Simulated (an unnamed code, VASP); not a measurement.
# One calculation of NaMgBr3, two programs

```
CELL_PARAMETERS angstrom
5.41817 0.00000 0.00000
0.00000 5.41817 0.00000
0.00000 0.00000 5.41817
ATOMIC_POSITIONS crystal
Na 0.00000 0.00000 0.00000
Mg 0.50000 0.50000 0.50000
Br 0.50000 0.50000 0.00000
Br 0.50000 0.00000 0.50000
Br 0.00000 0.50000 0.50000
```

Alike in both runs: task single point; functional PBE; k mesh 4 × 4 × 4; no spin polarisation.

|  | VASP | unnamed code |
| --- | --- | --- |
| version | VASP 6.6.1 | unnamed code |
| potentials or method | VASP PAW PBE potentials, release 64 (Na_pv, Mg, Br) | plane waves, PAW |
| plane-wave cutoff (eV) | 520 | 420 |
| occupations | gaussian, width 0.01 eV | fixed |
| valence electrons in the cell | 30 | 40 |

The unnamed code gave:

```
gap on the k mesh at the Fermi level (eV) : 2.53
pressure (GPa)                            : -1.3
```

Problem. Estimate VASP's values.

Solution. gap on the k mesh at the Fermi level (eV): 2.50; pressure (GPa): -1.4.

VASP's potentials hold 30 valence electrons a cell and the unnamed code's 40, so a difference there can come from the potentials and not from the codes.

Cost of the runs:

|  | VASP | unnamed code |
| --- | --- | --- |
| wall time | not given | 1.4 s |
| run on | 1 core | 2 threads |
| processor | Intel Xeon Platinum 8488C (Sapphire Rapids) | Arm Neoverse V1 |
| launch command | `mpirun -np 1 vasp_std > vasp.out` | `dft run input.yaml --threads 2 --pin off --max-ram 3686MiB --backend cpu --events-out ev --progress --plain --runs-dir out` |

Each time is that of a single run on a shared host, so it is rough. A run may also have computed things that aren't shown. The unnamed code was a development build. These times show the scale of the cost.
